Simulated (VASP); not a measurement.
# Mg (Fm-3m) in VASP: further runs

The runs below take Mg through single point, relaxation of cell and atoms, with PBE.

Everything below comes from runs of VASP 6.6.1. Logs are shortened: lines on timing, memory, paths and dates and some standing lists are left out, and cuts for length are marked.

### 1 The cell of the first run

The structure is cubic, space group Fm-3m (No. 225). The conventional cell has a = 4.611 Å, b = 4.611 Å, c = 4.611 Å, α = 90.00°, β = 90.00°, γ = 90.00°. Within 4.3 Å of Mg (site symmetry m-3m) lie 12 Mg at 3.26 Å.

### 2 Single point, PBE (volume scaled by 1.06)

Contents of INCAR:

```
SYSTEM = Mg
ALGO = Normal
EDIFF = 1E-6
ENCUT = 520
GGA = PE
ISIF = 2
ISMEAR = -1
LASPH = .True.
LCHARG = .False.
LREAL = .False.
LWAVE = .False.
NBANDS = 7
NELM = 80
PREC = Accurate
SIGMA = 0.08
```

Contents of KPOINTS:

```
k-points
0
Gamma
  13 13 13
  0 0 0
```

Contents of POSCAR:

```
Mg
1.0
    0.0000000000      2.3055459517      2.3055459517
    2.3055459517      0.0000000000      2.3055459517
    2.3055459517      2.3055459517      0.0000000000
Mg
1
Direct
    0.0000000000      0.0000000000      0.0000000000
```

Potentials or basis: VASP PAW PBE potentials, release 64 (Mg).

Run with:

```
$ cat potpaw_PBE.64/Mg/POTCAR > POTCAR
$ mpirun -np 1 vasp_std > vasp.out
```

OUTCAR:

```text
SYSTEM = Mg
   EDIFF = 1E-6
   ENCUT = 520
   GGA = PE
   ISIF = 2
   ISMEAR = -1
   LASPH = .True.
   LREAL = .False.
   NELM = 80
   PREC = Accurate

 ion  position               nearest neighbor table
   1  0.000  0.000  0.000-

  LATTYP: Found a face centered cubic cell.
 ALAT       =     4.6110919034

  Lattice vectors:

 A1 = (   0.0000000000,   2.3055459517,   2.3055459517)
 A2 = (   2.3055459517,   0.0000000000,   2.3055459517)
 A3 = (   2.3055459517,   2.3055459517,   0.0000000000)

Analysis of symmetry for initial positions (statically):
=====================================================================
 Subroutine PRICEL returns:
 Original cell was already a primitive cell.

 Routine SETGRP: Setting up the symmetry group for a
 face centered cubic supercell.

 Subroutine GETGRP returns: Found 48 space group operations
 (whereof 48 operations were pure point group operations)
 out of a pool of 48 trial point group operations.

The static configuration has the point symmetry O_h .

Analysis of symmetry for dynamics (positions and initial velocities):
=====================================================================
 Subroutine PRICEL returns:
 Original cell was already a primitive cell.

 Routine SETGRP: Setting up the symmetry group for a
 face centered cubic supercell.

 Subroutine GETGRP returns: Found 48 space group operations
 (whereof 48 operations were pure point group operations)
 out of a pool of 48 trial point group operations.

The dynamic configuration has the point symmetry O_h .

 Subroutine INISYM returns: Found 48 space group operations
 (whereof 48 operations are pure point group operations),
 and found     1 'primitive' translations

----------------------------------------------------------------------------------------

                                     Primitive cell

  volume of cell :      24.5105

  direct lattice vectors                    reciprocal lattice vectors
     0.000000000  2.305545952  2.305545952    -0.216868373  0.216868373  0.216868373
     2.305545952  0.000000000  2.305545952     0.216868373 -0.216868373  0.216868373
     2.305545952  2.305545952  0.000000000     0.216868373  0.216868373 -0.216868373

  length of vectors
     3.260534354  3.260534354  3.260534354     0.375627041  0.375627041  0.375627041

  position of ions in fractional coordinates (direct lattice)
     0.000000000  0.000000000  0.000000000

  ion indices of the primitive-cell ions
   primitive index   ion index
                 1           1

----------------------------------------------------------------------------------------

 KPOINTS: k-points

Automatic generation of k-mesh.
 Grid dimensions read from file:
 generate k-points for:   13   13   13

 Generating k-lattice:

  Cartesian coordinates                     Fractional coordinates (reciprocal lattice)
    -0.016682183  0.016682183  0.016682183     0.076923077  0.000000000  0.000000000
     0.016682183 -0.016682183  0.016682183     0.000000000  0.076923077  0.000000000
     0.016682183  0.016682183 -0.016682183     0.000000000  0.000000000  0.076923077

  Length of vectors
     0.028894388  0.028894388  0.028894388

  Shift w.r.t. Gamma in fractional coordinates (k-lattice)
     0.000000000  0.000000000  0.000000000

 Subroutine IBZKPT returns following result:
 ===========================================

 Found     84 irreducible k-points:

 Following reciprocal coordinates:
            Coordinates               Weight
  0.000000  0.000000  0.000000      1.000000
  0.076923  0.000000  0.000000      8.000000
  0.153846  0.000000  0.000000      8.000000
  0.230769  0.000000  0.000000      8.000000
  0.307692  0.000000  0.000000      8.000000
  0.384615  0.000000  0.000000      8.000000
[... 16 lines left out ...]
  0.384615  0.153846  0.000000     24.000000
  0.461538  0.153846  0.000000     24.000000
 [... further k-points ...]
   k-points           NKPTS =     84   k-points in BZ     NKDIM =     84   number of bands    NBANDS=      7
   number of dos      NEDOS =    301   number of ions     NIONS =      1
   total plane-waves  NPLWV =  13824
   dimension x,y,z NGX =    24 NGY =   24 NGZ =   24
   dimension x,y,z NGXF=    48 NGYF=   48 NGZF=   48
   ions per type =               1
   NGX,Y,Z   is equivalent  to a cutoff of  12.24, 12.24, 12.24 a.u.
   NGXF,Y,Z  is equivalent  to a cutoff of  24.47, 24.47, 24.47 a.u.
 SYSTEM =  Mg
   PREC   = accura    normal or accurate (medium, high low for compatibility)
   ISTART =      0    job   : 0-new  1-cont  2-samecut
   ICHARG =      2    charge: 1-file 2-atom 10-const
   ISPIN  =      1    spin polarized calculation?
   LNONCOLLINEAR =      F non collinear calculations
   LSORBIT =      F    spin-orbit coupling
   LASPH  =      T    aspherical Exc in radial PAW
   ENCUT  =  520.0 eV  38.22 Ry    6.18 a.u.   6.06  6.06  6.06*2*pi/ulx,y,z
   NELM   =     80;   NELMIN=  2; NELMDL= -5     # of ELM steps
   EDIFF  = 0.1E-05   stopping-criterion for ELM
   LREAL  =      F    real-space projection
   EDIFFG = 0.1E-04   stopping-criterion for IOM
   NSW    =      0    number of steps for IOM
   IBRION =     -1    ionic relax: 0-MD 1-quasi-New 2-CG
   NFREE  =      0    steps in history (QN), initial steepest desc. (CG)
   ISIF   =      2    stress and relaxation
   ISYM   =      2    0-nonsym 1-usesym 2-fastsym
   POTIM  = 0.5000    time-step for ionic-motion
   TEBEG  =    0.0;   TEEND  =   0.0 temperature during run
   PSTRESS=    0.0 pullay stress
   NELECT =       2.0000    total number of electrons
   NUPDOWN=      -1.0000    fix difference up-down
   EMIN   =  10.00;   EMAX   =-10.00  energy-range for DOS
   EFERMI =   0.00;   METHOD = LEGACY
   ISMEAR =    -1;   SIGMA  =   0.08  broadening in eV -4-tet -1-fermi 0-gaus
   EFERMI_NEDOS =   21; number of points for ismear=-14 and -15
   IALGO  =     38    algorithm
   IMIX   =      4    mixing-type and parameters
     AMIX     =   0.40;   BMIX     =  1.00
     AMIX_MAG =   1.60;   BMIX_MAG =  1.00
  volume/ion in A,a.u.               =      24.51       165.40
  Fermi-wavevector in a.u.,A,eV,Ry     =   0.710070  1.341837  6.860046  0.504199
  Thomas-Fermi vector in A             =   1.796819
   LORBIT       =      0    0 simple, 1 ext, 2 COOP (PROOUT), +10 PAW based schemes
   GGA     = PE    functional components
   LHFCALC =     F    Hartree Fock is set to
   AEXX    =    0.0000 exact exchange contribution
   IVDW    =     0    specifies the selected vdW correction
   LEPSILON=     F    determine dielectric tensor
   LRPA    =     F    only Hartree local field effects (RPA)
 non-spin polarized calculation
  energy-cutoff  :      520.00
  volume of cell :       24.51
 maximum number of plane-waves:       670
   NGX = 13   NGY = 13   NGZ = 13

 number of electron       2.0000000 magnetization

 Free energy of the ion-electron system (eV)
  ---------------------------------------------------
  ext. energy  EPLUGINS =         0.00000000
  ---------------------------------------------------
  free energy    TOTEN  =        -1.48915504 eV

  energy without entropy =       -1.47943596  energy(sigma->0) =       -1.48429550

 E-fermi :   2.2986     XC(G=0):  -8.2914

 val. band max:        2.2827308207   @ k =  -0.3077   0.3846   0.0769
 cond. band min:       2.3414616952   @ k =   0.4615   0.0769   0.0000
 fundamental gap:      0.0587308746
 Fermi energy:         2.2985534213

 k-point     1 :       0.0000    0.0000    0.0000
  band No.  band energies     occupation
      1      -4.3540      2.00000
      2      14.2496      0.00000
      3      14.2496      0.00000
      4      14.2496      0.00000
      5      15.8437      0.00000
      6      15.8437      0.00000
      7      15.8437      0.00000

 k-point     2 :       0.0769    0.0000    0.0000
  band No.  band energies     occupation
      1      -4.2281      2.00000
      2      12.4087      0.00000
      3      13.9261      0.00000
      4      13.9261      0.00000
      5      15.9450      0.00000
      6      16.3798      0.00000
      7      16.3798      0.00000

 k-point     3 :       0.1538    0.0000    0.0000
  band No.  band energies     occupation
      1      -3.8513      2.00000
      2       9.9583      0.00000
      3      13.4445      0.00000
      4      13.4445      0.00000
      5      15.6306      0.00000
      6      17.4120      0.00000
      7      17.4120      0.00000

 k-point     4 :       0.2308    0.0000    0.0000
  band No.  band energies     occupation
      1      -3.2263      2.00000
      2       7.6086      0.00000
      3      13.0963      0.00000
      4      13.0963      0.00000
      5      15.3339      0.00000
      6      16.4262      0.00000
      7      16.4262      0.00000

 k-point     5 :       0.3077    0.0000    0.0000
  band No.  band energies     occupation
      1      -2.3576      2.00000
      2       5.4287      0.00000
      3      12.9334      0.00000
      4      12.9334      0.00000
      5      15.1821      0.00000
      6      15.3397      0.00000
      7      15.3397      0.00000
[... 161 lines left out ...]
 k-point    22 :       0.3077    0.1538    0.0000
  band No.  band energies     occupation
      1      -2.5225      2.00000
      2       7.2297      0.00000
      3      10.9296      0.00000
      4      11.5414      0.00000
      5      12.2916      0.00000
      6      15.7638      0.00000
      7      18.8649      0.00000

 k-point    23 :       0.3846    0.1538    0.0000
  band No.  band energies     occupation
      1      -1.5781      2.00000
      2       5.1421      0.00000
      3      10.6740      0.00000
      4      10.8274      0.00000
      5      12.0530      0.00000
      6      17.3681      0.00000
      7      17.8926      0.00000

 k-point    24 :       0.4615    0.1538    0.0000
  band No.  band energies     occupation
      1      -0.4008      2.00000
      2       3.2417      0.00002
      3       9.8662      0.00000
      4      10.9386      0.00000
      5      12.1527      0.00000
      6      17.0868      0.00000
      7      18.6957      0.00000

 [... further k-points ...]

------------------------ aborting loop because EDIFF is reached ----------------------------------------

  FORCE on cell =-STRESS in cart. coord.  units (eV):
  Direction    XX          YY          ZZ          XY          YZ          ZX
  --------------------------------------------------------------------------------------
  -------------------------------------------------------------------------------------
  Total       -0.2948778     -0.2948778     -0.2948778     -0.0000000      0.0000000      0.0000000
  in kB      -19.2753045    -19.2753045    -19.2753045     -0.0000000      0.0000000      0.0000000
  external PRESSURE =     -19.2753045 kB  Pullay stress =       0.0000000 kB

 VOLUME and BASIS-vectors are now :
 -----------------------------------------------------------------------------
  energy-cutoff  :      520.00
  volume of cell :       24.51
      direct lattice vectors                 reciprocal lattice vectors
     0.000000000  2.305545952  2.305545952    -0.216868373  0.216868373  0.216868373
     2.305545952  0.000000000  2.305545952     0.216868373 -0.216868373  0.216868373
     2.305545952  2.305545952  0.000000000     0.216868373  0.216868373 -0.216868373

 POSITION                                       TOTAL-FORCE (eV/Angst)
 -----------------------------------------------------------------------------------
      0.00000      0.00000      0.00000         0.000000      0.000000      0.000000
 -----------------------------------------------------------------------------------
    total drift:                                0.000000     -0.000000     -0.000000

  FREE ENERGIE OF THE ION-ELECTRON SYSTEM (eV)
  ---------------------------------------------------
  free  energy   TOTEN  =        -1.4891550379 eV

  energy  without entropy=       -1.4794359566  energy(sigma->0) =       -1.48429550
```

Wall time 5.4 s (1 thread of Intel Xeon Platinum 8375C at 2.90GHz (Ice Lake), shared host); peak memory 0.14 GiB.

What came out:

* Free energy: -1.4892 eV
* Pressure: -1.9 GPa
* Band gap on the k mesh: zero (band 1 reaches 3.08 eV, above the bottom of band 2 at 1.26 eV)

Levels at points of the mesh, in eV from the Fermi level:
```
           k point  band 1  band 2  band 3  band 4  band 5
(0.00, 0.00, 0.00)   -6.65   11.95   11.95   11.95   13.55
```

Caveat: the cell differs from its parent crystal (volume scaled by 1.06).

### 3 Relaxation of cell and atoms, PBE

This run uses another cell than the first one, of 19.57 Å³/atom, 0.798 times its volume.

Contents of INCAR:

```
SYSTEM = Mg
PREC = Accurate
ENCUT = 600
EDIFF = 1E-6
ISMEAR = -1
SIGMA = 0.08
LREAL = .FALSE.
LASPH = .TRUE.
NELM = 80
ALGO = Normal
ISIF = 3
LWAVE = .FALSE.
LCHARG = .FALSE.
GGA = PE
IBRION = 2
NSW = 100
EDIFFG = -0.005
```

Contents of KPOINTS:

```
regular mesh
0
G
  13 13 13
  0 0 0
```

Contents of POSCAR:

```
Mg
1.0
    0.0000000000      2.1388476850      2.1388476850
    2.1388476850      0.0000000000      2.1388476850
    2.1388476850      2.1388476850      0.0000000000
Mg
1
Direct
    0.0000000000      0.0000000000      0.0000000000
```

Potentials or basis: VASP PAW PBE potentials, release 64 (Mg).

Run with:

```
$ cat potpaw_PBE.64/Mg/POTCAR > POTCAR
$ mpirun -np 1 vasp_std > vasp.out
```

It took 13 s on 1 thread of Intel Xeon Platinum 8375C at 2.90GHz (Ice Lake), shared host; peak memory 0.14 GiB.

The run converged. Its results:

```
Free energy                            : -1.4984 eV
Relaxed volume                         : 23.05 Å³/atom
Relaxed cell                           : a = 3.194 Å, b = 3.194 Å, c = 3.194 Å, α = 60.00°, β = 60.00°, γ = 60.00°
Space group after relaxing (to 0.05 Å) : Fm-3m (No. 225)
Energy gained by relaxing              : 77.2 meV/atom
Ionic steps                            : 4
Pressure after relaxing                : 0.0 GPa
Band gap on the k mesh                 : zero (band 1 reaches 3.41 eV, above the bottom of band 2 at 1.56 eV)
```

Step by step:
```
step  energy change (eV)  largest force (eV/Å)  pressure (GPa)  volume (Å³)
   1              0.0000                0.0000            8.13        19.57
   2             -0.0757                0.0000            0.89        22.52
   3             -0.0772                0.0000           -0.10        23.12
   4             -0.0772                0.0000            0.01        23.05
```

Final structure:
```
Mg
1.0
     0.00000    2.25879    2.25879
     2.25879    0.00000    2.25879
     2.25879    2.25879    0.00000
Mg
1
Direct
  0.00000 0.00000 0.00000
```

Levels at points of the mesh, in eV from the Fermi level:
```tsv
k point	band 1	band 2	band 3	band 4	band 5
(0.00, 0.00, 0.00)	-6.90	12.34	12.34	12.34	14.25
```

Caveat: the volume moved by over 15 % at a fixed basis, so the end points are rough.
